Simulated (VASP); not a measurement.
Wanted: the native input for a VASP 6.6.1 run.

```yaml
Task: single point
Functional: PBE
Potentials_or_basis: VASP PAW PBE potentials, release 64 (Ga_d, N)
Cutoff: 520 eV
k_mesh: 12 × 12 × 6
Occupations: gaussian, width 0.02 eV
Spin: no spin polarisation
Dipole_correction: no
Further_INCAR_settings: ALGO = Normal; EDIFF = 1e-06; NBANDS = 26
```

The structure of GaN lies in POSCAR:

```
GaN
1.0
    2.9917806367      0.0000000000      0.0000000000
   -1.4958903184      2.5909580339      0.0000000000
    0.0000000000      0.0000000000      4.8842274051
Ga N
2 2
Direct
    0.6666666667      0.3333333333      0.4996992641
    0.3333333333      0.6666666667      0.9996992641
    0.6666666667      0.3333333333      0.8753007359
    0.3333333333      0.6666666667      0.3753007359
```

One way to write it, as run:

INCAR

```
PREC = Accurate
ENCUT = 520
EDIFF = 1E-6
ISMEAR = 0
SIGMA = 0.02
LREAL = False
LASPH = True
NELM = 100
ALGO = Normal
ISIF = 2
LWAVE = False
LCHARG = False
GGA = PE
NBANDS = 26
```

KPOINTS

```
regular mesh
0
Gamma
  12 12 6
```

Potentials or basis: VASP PAW PBE potentials, release 64 (Ga_d, N).

Run with:

```sh
$ cat potpaw_PBE.64/Ga_d/POTCAR potpaw_PBE.64/N/POTCAR > POTCAR
$ mpirun -np 1 vasp_std > vasp.out
```

It gave:

```
Pressure               : 59.6 GPa
Band gap on the k mesh : 3.15 eV
```

Caveat: the cell stands under pressure.

It took 48 s on 1 thread of Intel(R) Xeon(R) Platinum 8259CL CPU @ 2.50GHz (Skylake/Cascade Lake), on a shared host, peak memory 0.19 GiB.
